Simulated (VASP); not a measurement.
Set up this calculation in VASP 6.6.1, as the native input.

| Quantity | Value |
| --- | --- |
| Task | single point |
| Functional | PBE |
| Potentials or basis | VASP PAW PBE potentials, release 64 (B, C) |
| Cutoff | 520 eV |
| k mesh | 18 × 18 × 10 |
| Occupations | gaussian, width 0.1 eV |
| Spin | no spin polarisation |
| Dipole correction | no |
| Further INCAR settings | ALGO = Normal; EDIFF = 1e-06; NBANDS = 12 |

The structure of B2C lies in POSCAR:

```
B2C
1.0
    2.6232998224      0.0000000000      0.0000000000
   -1.3116499112      2.2718442880      0.0000000000
    0.0000000000      0.0000000000      3.3313018529
B C
2 1
Direct
    0.0000000000      0.0000000000      0.7451688345
    0.0000000000      0.0000000000      0.2548311655
    0.3333333333      0.6666666667      0.5000000000
```

The cell was generated, and may not be a known phase.

One way to write it, as run:

INCAR

```
PREC     = Accurate       # precision mode
ENCUT    = 520            # plane-wave cutoff, eV
EDIFF    = 1E-6           # SCF threshold, eV
ISMEAR   = 0              # smearing method
SIGMA    = 0.1            # smearing width, eV
LREAL    = False          # projectors in reciprocal space
LASPH    = True           # aspherical terms in the spheres
NELM     = 60             # most SCF steps
ALGO     = Normal         # electronic algorithm
ISIF     = 2              # what is computed and relaxed
LWAVE    = False          # write WAVECAR
LCHARG   = False          # write CHGCAR
GGA      = PE             # functional
NBANDS   = 12             # bands
```

KPOINTS

```
regular mesh
0
Gamma
  18 18 10
```

Potentials or basis: VASP PAW PBE potentials, release 64 (B, C).

The run is started by

```bash
$ cat potpaw_PBE.64/B/POTCAR potpaw_PBE.64/C/POTCAR > POTCAR
$ mpirun -np 1 vasp_std > vasp.out
```

Results of the run:

```json
{
  "Pressure": "0.1 GPa",
  "Largest force": "0.020 eV/Å",
  "Band gap on the k mesh": "zero (bands 5 and 6 overlap by 3.76 eV)"
}
```

Run time: 29 s on 1 thread of Intel Xeon 8481C (shared host), peak memory 0.16 GiB.
